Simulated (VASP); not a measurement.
# MgO in VASP: a series of runs, part 2 of 2

VASP 6.6.1.

## (4) Single point, PBE+D3(BJ) (layers slid over each other)

INCAR reads:

```
PREC     = Accurate       # precision mode
ENCUT    = 520            # plane-wave cutoff, eV
EDIFF    = 1E-6           # SCF threshold, eV
ISMEAR   = 0              # smearing method
SIGMA    = 0.05           # smearing width, eV
LREAL    = F              # projectors in reciprocal space
LASPH    = T              # aspherical terms in the spheres
NELM     = 120            # most SCF steps
ALGO     = Normal         # electronic algorithm
ISIF     = 2              # what is computed and relaxed
LWAVE    = F              # write WAVECAR
LCHARG   = T              # write CHGCAR
LDIPOL   = T            
IDIPOL   = 3            
DIPOL    = 0.5 0.5 0.391
GGA      = PE             # functional
IVDW     = 12             # dispersion correction
LELF     = T              # ELF
LVHAR    = T            
LVACPOTAV= T            
NBANDS   = 16             # bands
GGA_COMPAT= F            
NELMDL   = -8
```

KPOINTS reads:

```
regular mesh
0
Gamma
  9 9 1
```

POSCAR reads:

```
MgO
1.0
    3.2945171183      0.0000000000      0.0000000000
   -1.6472585592      2.8531355176      0.0000000000
    0.0000000000      0.0000000000     17.5000000000
Mg O
2 2
Direct
    0.3333333333      0.6666666667      0.2571428571
    0.6666666667      0.3333333333      0.5257142857
    0.6666666667      0.3333333333      0.2571428571
    0.3333333333      0.6666666667      0.5257142857
```

Potentials or basis: VASP PAW PBE potentials, release 64 (Mg, O).

Run with:

```console
$ cat potpaw_PBE.64/Mg/POTCAR potpaw_PBE.64/O/POTCAR > POTCAR
$ mpirun -np 1 vasp_std > vasp.out
```

OUTCAR:

```text
PREC = Accurate
   ENCUT = 520
   EDIFF = 1E-6
   ISMEAR = 0
   LREAL = F
   LASPH = T
   NELM = 120
   ISIF = 2
   GGA = PE
   IVDW = 12
   NELMDL = -8
 IVDW          = 12

 ion  position               nearest neighbor table
   1  0.333  0.667  0.257-   3 1.90   3 1.90   3 1.90
   2  0.667  0.333  0.526-   4 1.90   4 1.90   4 1.90
   3  0.667  0.333  0.257-   1 1.90   1 1.90   1 1.90
   4  0.333  0.667  0.526-   2 1.90   2 1.90   2 1.90

  LATTYP: Found a hexagonal cell.
 ALAT       =     3.2945171183
 C/A-ratio  =     5.3118558416

  Lattice vectors:

 A1 = (   3.2945171183,   0.0000000000,   0.0000000000)
 A2 = (  -1.6472585592,   2.8531355176,   0.0000000000)
 A3 = (   0.0000000000,   0.0000000000,  17.5000000000)

Analysis of symmetry for initial positions (statically):
=====================================================================
 Subroutine PRICEL returns:
 Original cell was already a primitive cell.

 Routine SETGRP: Setting up the symmetry group for a
 hexagonal supercell.

 Subroutine GETGRP returns: Found 12 space group operations
 (whereof  6 operations were pure point group operations)
 out of a pool of 24 trial point group operations.

The static configuration has the point symmetry C_3v.
 The point group associated with its full space group is D_3d.

Analysis of symmetry for dynamics (positions and initial velocities):
=====================================================================
 Subroutine PRICEL returns:
 Original cell was already a primitive cell.

 Routine SETGRP: Setting up the symmetry group for a
 hexagonal supercell.

 Subroutine GETGRP returns: Found 12 space group operations
 (whereof  6 operations were pure point group operations)
 out of a pool of 24 trial point group operations.

The dynamic configuration has the point symmetry C_3v.
 The point group associated with its full space group is D_3d.

 Subroutine INISYM returns: Found 12 space group operations
 (whereof  6 operations are pure point group operations),
 and found     1 'primitive' translations
[... 112 lines left out ...]
   LHFCALC =     F    Hartree Fock is set to
   AEXX    =    0.0000 exact exchange contribution
   IVDW    =    12    specifies the selected vdW correction
   LEPSILON=     F    determine dielectric tensor
   LRPA    =     F    only Hartree local field effects (RPA)
 non-spin polarized calculation
 Gauss-broadening in eV      SIGMA  =   0.05
  energy-cutoff  :      520.00
  volume of cell :      164.49
 maximum number of plane-waves:      4470
 NGX is ok and might be reduce to    28
   NGX = 13   NGY = 13   NGZ = 65

 dipolmoment           0.000000      0.000000     -0.000010 electrons x Angstroem

 number of electron      15.9999996 magnetization

 dipolmoment           0.000000      0.000000      0.000001 electrons x Angstroem

 Free energy of the ion-electron system (eV)
  ---------------------------------------------------
  ext. energy  EPLUGINS =         0.00000000
  ---------------------------------------------------
  free energy    TOTEN  =       -21.97787686 eV

  energy without entropy =      -21.97787686  energy(sigma->0) =      -21.97787686

 E-fermi :  -3.4147     XC(G=0):  -3.8990

 val. band max:       -3.6629813883   @ k =   0.3333   0.3333   0.0000
 cond. band min:      -0.6097260318   @ k =   0.0000   0.0000   0.0000
 fundamental gap:      3.0532553565
 Fermi energy:        -3.4146514236

 k-point     1 :       0.0000    0.0000    0.0000
  band No.  band energies     occupation
      1     -19.0099      2.00000
      2     -19.0058      2.00000
      3      -4.7471      2.00000
      4      -4.4959      2.00000
      5      -3.9871      2.00000
      6      -3.9871      2.00000
[... 205 lines left out ...]
      3      -5.3497      2.00000
      4      -5.3306      2.00000
      5      -5.2495      2.00000
      6      -5.2494      2.00000
[... 8 lines left out ...]
     15       5.6543      0.00000
     16       6.9660      0.00000

------------------------ aborting loop because EDIFF is reached ----------------------------------------

 Edisp (eV)   -0.38717

 E8    (eV) :    -0.1548

  FORCE on cell =-STRESS in cart. coord.  units (eV):
  Direction    XX          YY          ZZ          XY          YZ          ZX
  --------------------------------------------------------------------------------------
  -------------------------------------------------------------------------------------
  Total      -0.10199    -0.10199    -0.40197     0.00000     0.00000     0.00000
  in kB      -0.99339    -0.99339    -3.91517     0.00000     0.00000     0.00000
  external pressure =       -1.97 kB  Pullay stress =        0.00 kB

 VOLUME and BASIS-vectors are now :
 -----------------------------------------------------------------------------
  energy-cutoff  :      520.00
  volume of cell :      164.49
      direct lattice vectors                 reciprocal lattice vectors
     3.294517118  0.000000000  0.000000000     0.303534620  0.175245794  0.000000000
    -1.647258559  2.853135518  0.000000000     0.000000000  0.350491589  0.000000000
     0.000000000  0.000000000 17.500000000     0.000000000  0.000000000  0.057142857

 POSITION                                       TOTAL-FORCE (eV/Angst)
 -----------------------------------------------------------------------------------
     -0.00000      1.90209      4.50000         0.000000     -0.000000      0.067330
      1.64726      0.95105      9.20000        -0.000000     -0.000000     -0.067330
      1.64726      0.95105      4.50000        -0.000000      0.000000      0.007072
     -0.00000      1.90209      9.20000         0.000000     -0.000000     -0.007072
 -----------------------------------------------------------------------------------
    total drift:                               -0.000000     -0.000000     -0.000023

  FREE ENERGIE OF THE ION-ELECTRON SYSTEM (eV)
  ---------------------------------------------------
  free  energy   TOTEN  =       -22.3650452682 eV

  energy  without entropy=      -22.3650452682  energy(sigma->0) =      -22.36504527

 vacuum level on the upper side and lower side of the slab         1.882         1.882
```

It took 50 s on 1 thread of Intel Xeon 8481C, shared host; peak memory 0.32 GiB.

Results:

```
Free energy                : -22.3650 eV
Largest force              : 0.067 eV/Å
Band gap on the k mesh     : 3.05 eV (least direct gap 3.38 eV)
Dispersion energy per atom : -0.097 eV
```

Forces on the atoms (eV/Å):
```
Mg   0.000  0.000  0.067
Mg   0.000  0.000 -0.067
O    0.000  0.000  0.007
O    0.000  0.000 -0.007
```

Caveat: the cell differs from its parent crystal (layers slid over each other).

## (5) Summary

```tsv
cell	gap on the mesh (eV)	largest force (eV/Å)
as given, atomic positions A	3.04	0.04
as given, atomic positions B	3.04	0.15
as given, atomic positions C	3.05	0.07
```

Alike in all rows: task single point; level PBE+D3(BJ); potentials or basis VASP PAW PBE potentials, release 64 (Mg, O); no spin polarisation; k mesh 9 × 9 × 1; cutoff (eV) 520; smearing gaussian 0.05 eV.

Total energies depend on the potentials used, so only differences within one code and one set of settings carry meaning.
